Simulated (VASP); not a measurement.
# InAs (F-43m) in VASP: single point with PBE

Aim: the single point of InAs with PBE.

All numbers are computed with VASP 6.6.1; they aren't measurements. Logs are shortened: lines on timing, memory, paths and dates and some standing lists are left out, and cuts for length are marked.

### Step 1. The cell of the first run

Symmetry: F-43m, No. 216, cubic system. Conventional cell: a = 6.187 Å, b = 6.187 Å, c = 6.187 Å, α = 90.00°, β = 90.00°, γ = 90.00°. In (site symmetry -43m) has 4 As at 2.68 Å within 3.5 Å. As (site symmetry -43m) has 4 In at 2.68 Å within 3.5 Å.

### Step 2. Single point, PBE

File POSCAR:

```
InAs
1.0
    0.0000000000      3.0932871344      3.0932871344
    3.0932871344      0.0000000000      3.0932871344
    3.0932871344      3.0932871344      0.0000000000
In As
1 1
Direct
    0.0000000000      0.0000000000      0.0000000000
    0.2500000000      0.2500000000      0.2500000000
```

File INCAR.step1:

```
PREC     = Accurate       # precision mode
ENCUT    = 400            # plane-wave cutoff, eV
EDIFF    = 1E-6           # SCF threshold, eV
ISMEAR   = 0              # smearing method
SIGMA    = 0.1            # smearing width, eV
LREAL    = F              # projectors in reciprocal space
LASPH    = T              # aspherical terms in the spheres
NELM     = 120            # most SCF steps
ALGO     = Normal         # electronic algorithm
ISIF     = 2              # what is computed and relaxed
LWAVE    = F              # write WAVECAR
LCHARG   = T              # write CHGCAR
GGA      = PE             # functional
NBANDS   = 16             # bands
GGA_COMPAT= F            
NEDOS    = 2001           # points of the DOS
LORBIT   = 11             # projections on sites
```

File KPOINTS.step1:

```
Automatic mesh
0
Gamma
  12 12 12
```

File INCAR.step2:

```
PREC     = Accurate       # precision mode
ENCUT    = 400            # plane-wave cutoff, eV
EDIFF    = 1E-6           # SCF threshold, eV
ISMEAR   = -5             # smearing method
SIGMA    = 0.1            # smearing width, eV
LREAL    = F              # projectors in reciprocal space
LASPH    = T              # aspherical terms in the spheres
NELM     = 120            # most SCF steps
ALGO     = Normal         # electronic algorithm
ISIF     = 2              # what is computed and relaxed
LWAVE    = F              # write WAVECAR
LCHARG   = F              # write CHGCAR
GGA      = PE             # functional
LORBIT   = 11             # projections on sites
NEDOS    = 1001           # points of the DOS
ICHARG   = 11             # starting density
GGA_COMPAT= F
```

File KPOINTS.step2:

```
Automatic mesh
0
Gamma
  18 18 18
```

Potentials or basis: VASP PAW PBE potentials, release 64 (In_d, As).

Run with:

```console
> cat potpaw_PBE.64/In_d/POTCAR potpaw_PBE.64/As/POTCAR > POTCAR
> cp INCAR.step1 INCAR
> cp KPOINTS.step1 KPOINTS
> mpirun -np 1 vasp_std > vasp.out
> cp INCAR.step2 INCAR
> cp KPOINTS.step2 KPOINTS
> mpirun -np 1 vasp_std > vasp.out
```

OUTCAR:

```text
PREC = Accurate
   ENCUT = 400
   EDIFF = 1E-6
   ISMEAR = -5
   LREAL = F
   LASPH = T
   NELM = 120
   ISIF = 2
   GGA = PE
   LORBIT = 11
   ICHARG = 11

 ion  position               nearest neighbor table
   1  0.000  0.000  0.000-   2 2.68   2 2.68   2 2.68   2 2.68
   2  0.250  0.250  0.250-   1 2.68   1 2.68   1 2.68   1 2.68

  LATTYP: Found a face centered cubic cell.
 ALAT       =     6.1865742688

  Lattice vectors:

 A1 = (   0.0000000000,   3.0932871344,   3.0932871344)
 A2 = (   3.0932871344,   0.0000000000,   3.0932871344)
 A3 = (   3.0932871344,   3.0932871344,   0.0000000000)

Analysis of symmetry for initial positions (statically):
=====================================================================
 Subroutine PRICEL returns:
 Original cell was already a primitive cell.

 Routine SETGRP: Setting up the symmetry group for a
 face centered cubic supercell.

 Subroutine GETGRP returns: Found 24 space group operations
 (whereof 24 operations were pure point group operations)
 out of a pool of 48 trial point group operations.

The static configuration has the point symmetry T_d .

Analysis of symmetry for dynamics (positions and initial velocities):
=====================================================================
 Subroutine PRICEL returns:
 Original cell was already a primitive cell.

 Routine SETGRP: Setting up the symmetry group for a
 face centered cubic supercell.

 Subroutine GETGRP returns: Found 24 space group operations
 (whereof 24 operations were pure point group operations)
 out of a pool of 48 trial point group operations.

The dynamic configuration has the point symmetry T_d .

 Subroutine INISYM returns: Found 24 space group operations
 (whereof 24 operations are pure point group operations),
 and found     1 'primitive' translations

----------------------------------------------------------------------------------------

                                     Primitive cell

  volume of cell :      59.1958

  direct lattice vectors                    reciprocal lattice vectors
     0.000000000  3.093287134  3.093287134    -0.161640345  0.161640345  0.161640345
     3.093287134  0.000000000  3.093287134     0.161640345 -0.161640345  0.161640345
     3.093287134  3.093287134  0.000000000     0.161640345  0.161640345 -0.161640345

  length of vectors
[... 98 lines left out ...]
   EFERMI =   0.00;   METHOD = LEGACY
   ISMEAR =    -5;   SIGMA  =   0.10  broadening in eV -4-tet -1-fermi 0-gaus
   EFERMI_NEDOS =   21; number of points for ismear=-14 and -15
   IALGO  =     38    algorithm
   IMIX   =      4    mixing-type and parameters
     AMIX     =   0.40;   BMIX     =  1.00
     AMIX_MAG =   1.60;   BMIX_MAG =  1.00
  volume/ion in A,a.u.               =      29.60       199.74
  Fermi-wavevector in a.u.,A,eV,Ry     =   1.100868  2.080340 16.489055  1.211911
  Thomas-Fermi vector in A             =   2.237287
   LORBIT       =     11    0 simple, 1 ext, 2 COOP (PROOUT), +10 PAW based schemes
   GGA     = PE    functional components
   LHFCALC =     F    Hartree Fock is set to
   AEXX    =    0.0000 exact exchange contribution
   IVDW    =     0    specifies the selected vdW correction
   LEPSILON=     F    determine dielectric tensor
   LRPA    =     F    only Hartree local field effects (RPA)
 non-spin polarized calculation
 Fermi weights with tetrahedron method with Bloechl corrections
  energy-cutoff  :      400.00
  volume of cell :       59.20
 maximum number of plane-waves:      1090
 NGX is ok and might be reduce to    30

 number of electron      18.0000004 magnetization

 Free energy of the ion-electron system (eV)
  ---------------------------------------------------
  ext. energy  EPLUGINS =         0.00000000
  ---------------------------------------------------
  free energy    TOTEN  =        -7.71976905 eV

  energy without entropy =       -7.71976905  energy(sigma->0) =       -7.71976905

 E-fermi :   3.8415     XC(G=0):  -8.7961

 val. band max:        3.8407726098   @ k =   0.0000   0.0000   0.0000
 cond. band min:       3.8407729295   @ k =   0.0000   0.0000   0.0000
 fundamental gap:      0.0000003197
 Fermi energy:         3.8414889505

 k-point     1 :       0.0000    0.0000    0.0000
  band No.  band energies     occupation
      1     -10.4266      2.00000
      2     -10.4266      2.00000
      3     -10.4266      2.00000
      4     -10.3252      2.00000
      5     -10.3252      2.00000
      6      -7.6006      2.00000
      7       3.2983      2.00000
      8       3.8408      2.00000
      9       3.8408      2.00000
     10       3.8408      0.00000
     11       7.7141      0.00000
     12       7.7141      0.00000
     13       7.7141      0.00000
[... 354 lines left out ...]
  band No.  band energies     occupation
      1     -10.4744      2.00000
      2     -10.4131      2.00000
      3     -10.4105      2.00000
      4     -10.3262      2.00000
      5     -10.3227      2.00000
      6      -7.0836      2.00000
      7       0.3467      2.00000
      8       3.0244      2.00000
      9       3.4448      2.00000
     10       5.1452      0.00000
     11       8.2621      0.00000
     12       8.2681      0.00000
     13       8.8597      0.00000

 [... further k-points ...]

------------------------ aborting loop because EDIFF is reached ----------------------------------------

  FORCE on cell =-STRESS in cart. coord.  units (eV):
  Direction    XX          YY          ZZ          XY          YZ          ZX
  --------------------------------------------------------------------------------------
  -------------------------------------------------------------------------------------
  Total        0.0116793      0.0116793      0.0116793     -0.0000000     -0.0000000      0.0000000
  in kB        0.3161096      0.3161096      0.3161096     -0.0000000     -0.0000000      0.0000000
  external PRESSURE =       0.3161096 kB  Pullay stress =       0.0000000 kB

 VOLUME and BASIS-vectors are now :
 -----------------------------------------------------------------------------
  energy-cutoff  :      400.00
  volume of cell :       59.20
      direct lattice vectors                 reciprocal lattice vectors
     0.000000000  3.093287134  3.093287134    -0.161640345  0.161640345  0.161640345
     3.093287134  0.000000000  3.093287134     0.161640345 -0.161640345  0.161640345
     3.093287134  3.093287134  0.000000000     0.161640345  0.161640345 -0.161640345

 POSITION                                       TOTAL-FORCE (eV/Angst)
 -----------------------------------------------------------------------------------
      0.00000      0.00000      0.00000         0.000000      0.000000      0.000000
      1.54664      1.54664      1.54664        -0.000000     -0.000000     -0.000000
 -----------------------------------------------------------------------------------
    total drift:                                0.000000      0.000000      0.000000

  FREE ENERGIE OF THE ION-ELECTRON SYSTEM (eV)
  ---------------------------------------------------
  free  energy   TOTEN  =        -7.7197690503 eV

  energy  without entropy=       -7.7197690503  energy(sigma->0) =       -7.71976905

 total charge

# of ion       s       p       d       tot
------------------------------------------
    1        0.850   0.670   9.880  11.400
    2        1.226   1.526   0.019   2.771
--------------------------------------------------
tot          2.076   2.196   9.899  14.171
```

OSZICAR.step1:

```text
N       E                     dE             d eps       ncg     rms          rms(c)
DAV:   1     0.103838757700E+03    0.10384E+03   -0.71277E+03  2312   0.979E+02
DAV:   2    -0.954861811009E+00   -0.10479E+03   -0.10073E+03  2496   0.262E+02
DAV:   3    -0.780253437844E+01   -0.68477E+01   -0.68190E+01  3064   0.696E+01
DAV:   4    -0.796624475901E+01   -0.16371E+00   -0.16368E+00  2784   0.124E+01
DAV:   5    -0.797416023194E+01   -0.79155E-02   -0.79154E-02  3472   0.226E+00    0.405E+00
DAV:   6    -0.773696466205E+01    0.23720E+00   -0.36938E-01  3648   0.950E+00    0.225E+00
DAV:   7    -0.771748409581E+01    0.19481E-01   -0.10228E-01  3056   0.262E+00    0.706E-01
DAV:   8    -0.771882183639E+01   -0.13377E-02   -0.11594E-02  2896   0.119E+00    0.157E-01
DAV:   9    -0.771944914655E+01   -0.62731E-03   -0.92426E-04  2912   0.267E-01    0.960E-02
DAV:  10    -0.771960791560E+01   -0.15877E-03   -0.17065E-04  2944   0.164E-01    0.514E-02
DAV:  11    -0.771965759518E+01   -0.49680E-04   -0.11002E-04  2720   0.103E-01    0.324E-02
DAV:  12    -0.771965812217E+01   -0.52699E-06   -0.49839E-06  2680   0.211E-02
   1 F= -.77196581E+01 E0= -.77195789E+01  d E =-.158488E-03
```

It took 2.8 min on 1 thread of Intel Xeon (Emerald Rapids), shared host; peak memory 0.25 GiB.

Results:

| Property | Result |
| --- | --- |
| Valence electrons inside the program's atomic spheres | In 11.40; As 2.77 |

Caveat: spin-orbit coupling is left out, which moves the levels of the heavy elements.
